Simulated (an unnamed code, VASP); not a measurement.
## One calculation of B, two programs

Contents of INCAR:

```
SYSTEM = B
ALGO = Normal
EDIFF = 1E-6
ENCUT = 520
GGA = CA
ISIF = 2
ISMEAR = -1
LASPH = .TRUE.
LCHARG = .TRUE.
LELF = .TRUE.
LREAL = .FALSE.
LVHAR = .TRUE.
LWAVE = .FALSE.
NBANDS = 8
NELM = 60
PREC = Accurate
SIGMA = 0.1
```

Contents of KPOINTS:

```
k-points
0
G
  21 21 21
  0 0 0
```

POSCAR

```
B
1.0
    0.0000000000      1.4175125177      1.4175125177
    1.4175125177      0.0000000000      1.4175125177
    1.4175125177      1.4175125177      0.0000000000
B
1
Direct
    0.0000000000      0.0000000000      0.0000000000
```

Input for the unnamed code:

```yaml
crystal:
  lattice:
    - [0.0, 1.4175125177, 1.4175125177]
    - [1.4175125177, 0.0, 1.4175125177]
    - [1.4175125177, 1.4175125177, 0.0]
  atoms:
    - { symbol: B, position: [0.0, 0.0, 0.0] }
hamiltonian:
  xc: lda
  pseudopotentials:
    kind: paw
    paw:
      B: "pseudopotentials/B.paw"
basis:
  ecutwfc: 420
  fft_grid_basis: typed
kpoints:
  mp_grid: { grid: [21, 21, 21], shift: [0, 0, 0] }
magnetization:
  spin_polarized: false
scf:
  occupations: { method: fermi_dirac, width: 0.1 }
  lower_state_search: "off"
output:
  stress: true
```

Alike in both runs: task single point; functional LDA; k mesh 21 × 21 × 21; occupations fermi-dirac, width 0.1 eV; no spin polarisation.

```csv
,VASP,unnamed code
version,VASP 6.6.1,unnamed code
potentials or method,"VASP PAW LDA potentials, release 64 (B), cutoff 520 eV","plane waves (420 eV) with PAW, scalar-relativistic"
valence electrons in the cell,3,3
```

The unnamed code gave:

| Item | Value |
| --- | --- |
| pressure (GPa) | 0.1 |

Which values does VASP return?

Pressure (GPa): 0.5.

LDA's correlation is that of Perdew and Zunger in VASP and of Perdew and Wang (1992) in the unnamed code.

How long it took:

- unnamed code: 0.6 s of wall time on 2 threads of an Arm Neoverse V1.

Each run was timed once on a shared host, so it is rough. A time includes anything else that the run computed. The unnamed code was a development build. These times show the scale of the cost.
